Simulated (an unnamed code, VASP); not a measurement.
**One calculation of Ca2Ge3Pd, two programs**

```
Ca Ge Pd
1.0
     3.90344    0.00000    0.00000
    -1.95172    3.38048    0.00000
     0.00000    0.00000   21.75487
Ca Ge Pd
4 6 2
Direct
  0.33333 0.66667 0.90409
  0.66667 0.33333 0.40409
  0.66667 0.33333 0.09591
  0.33333 0.66667 0.59591
  0.00000 0.00000 0.50000
  0.00000 0.00000 0.00000
  0.33333 0.66667 0.30763
  0.66667 0.33333 0.80763
  0.66667 0.33333 0.69237
  0.33333 0.66667 0.19237
  0.00000 0.00000 0.25000
  0.00000 0.00000 0.75000
```

Alike in both runs: functional PBE; k mesh 6 × 6 × 1; occupations gaussian, width 0.1 eV; no spin polarisation.

The unnamed code relaxed the structure, and its values are those at the end. VASP's run is a single point on that final structure, the one shown.

```csv
,VASP,unnamed code
version,VASP 6.6.1,unnamed code
potentials or method,"VASP PAW PBE potentials, release 64 (Ca_sv, Ge_d, Pd)","scalar-relativistic, plane waves, PAW"
plane-wave cutoff (eV),520,420
valence electrons in the cell,144,160
```

The unnamed code gave:

- gap on the k mesh at the Fermi level (eV): none
- pressure (GPa): 0.0
- rms of the force components (eV/Å): 0.003

**Question.** Which values does VASP return?

**Answer.** gap on the k mesh at the Fermi level (eV): none; pressure (GPa): 0.1; rms of the force components (eV/Å): 0.003.

A gap of «none» marks a metal or a gap that the smearing closes. With one functional, cell and mesh, what is left measures potentials, basis and numerics. VASP's potentials hold 144 valence electrons a cell and the unnamed code's 160, so a difference there can come from the potentials and not from the codes.

How long it took:

- unnamed code: 187 s of wall time on 1 thread of an Arm Neoverse V1, started by `dft run input.yaml --threads 1 --pin off --max-ram 2560MiB --backend cpu --events-out ev --progress --plain --runs-dir out`.

Each run was timed once on a host shared with other jobs, which can slow it. The unnamed code's time covers its whole relaxation, of 12 steps. The unnamed code was a development build.
